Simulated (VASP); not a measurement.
A run of VASP 6.6.1 is set up as follows.

POSCAR

```
Ga
1.0
   12.0000000000      0.0000000000      0.0000000000
    0.0000000000     12.6000000000      0.0000000000
    0.0000000000      0.0000000000     13.2000000000
Ga
1
Direct
    0.5000000000      0.5000000000      0.5000000000
```

Contents of INCAR.step1:

```
  ALGO = Normal
  EDIFF = 1E-5
  ENCUT = 440
  GGA = PE
  GGA_COMPAT = False
  ISMEAR = 0
  ISPIN = 2
  LASPH = True
  LCHARG = False
  LREAL = False
  LWAVE = True
  MAGMOM = 1
  NBANDS = 16
  NELM = 200
  NELMDL = -8
  PREC = Accurate
  SIGMA = 0.01
```

Contents of INCAR.step2:

```
  ALGO = Normal
  EDIFF = 1E-6
  ENCUT = 440
  GGA_COMPAT = False
  ISIF = 2
  ISMEAR = 0
  ISPIN = 2
  ISTART = 1
  LASPH = True
  LCHARG = False
  LMIXTAU = True
  LORBIT = 11
  LREAL = False
  LWAVE = False
  MAGMOM = 1
  METAGGA = R2SCAN
  NBANDS = 16
  NELM = 200
  PREC = Accurate
  SIGMA = 0.01
```

File KPOINTS:

```
k-points
0
Gamma
  1 1 1
```

Potentials or basis: VASP PAW PBE potentials, release 64 (Ga_d).

Command:

```bash
$ cat potpaw_PBE.64/Ga_d/POTCAR > POTCAR
$ cp INCAR.step1 INCAR
$ mpirun -np 1 vasp_gam > vasp.out
$ cp INCAR.step2 INCAR
$ mpirun -np 1 vasp_gam > vasp.out
```

(1) What does it give for the site moments?

(2) What does it give for the gap between the frontier levels?

Answers

(1) Ga +0.27 μB.

(2) 0.72 eV.

Timing: the r2SCAN single point behind this took 11 min on one MPI rank of Intel Xeon 6975P-C. The host was shared with other jobs, which can slow a run.
